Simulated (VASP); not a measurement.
The system is Bi.

```
Bi
1.0
     2.27317    1.31241    3.95396
    -2.27317    1.31241    3.95396
     0.00000   -2.62483    3.95396
Bi
2
Direct
  0.76300 0.76300 0.76300
  0.23700 0.23700 0.23700
```

- Program: VASP 6.6.1
- Task: relaxation of cell and atoms
- Functional: PBEsol
- Potentials or basis: VASP PAW PBE potentials, release 64 (Bi_d)
- Cutoff: 500 eV
- k mesh: 10 × 10 × 10
- Occupations: fermi-dirac, width 0.05 eV
- Spin: no spin polarisation

At the start: pressure -1.4 GPa; volume 35.39 Å³/atom.

Problem. Where does the relaxation end?

Solution. Over 9 steps the energy falls by 5.3 meV/atom and the volume is 34.35 Å³/atom (-2.9 %); space group R-3m (No. 166, to 0.1 Å) before and after.

Step by step:
```
step  energy change (eV)  largest force (eV/Å)  pressure (GPa)  volume (Å³)
   1              0.0000                0.1583           -1.39        70.78
   2             -0.0064                0.0813            0.94        67.68
   3             -0.0098                0.0109            0.03        68.79
   4             -0.0102                0.0004            0.02        68.81
   5             -0.0105                0.0163           -0.01        68.83
   6             -0.0105                0.0188           -0.02        68.83
   7             -0.0105                0.0196           -0.02        68.84
   8             -0.0105                0.0144           -0.01        68.79
   9             -0.0106                0.0049            0.01        68.70
```

Final structure:
```
Bi
1.0
     2.26315    1.30663    3.87182
    -2.26315    1.30663    3.87182
     0.00000   -2.61326    3.87182
Bi
2
Cartesian
  0.0000 0.0000 8.8657
  0.0000 0.0000 2.7497
```

Caveat: the PAW data sets were made with another functional, which shifts forces and pressure a little.

Cost: the PBEsol cell relaxation behind this (2 atoms in its input) took 13 min of wall time on one MPI rank of virtual AMD Turin. Launch command: `mpirun -np 1 vasp_std > vasp.out`. The host was shared, so the time is rough.
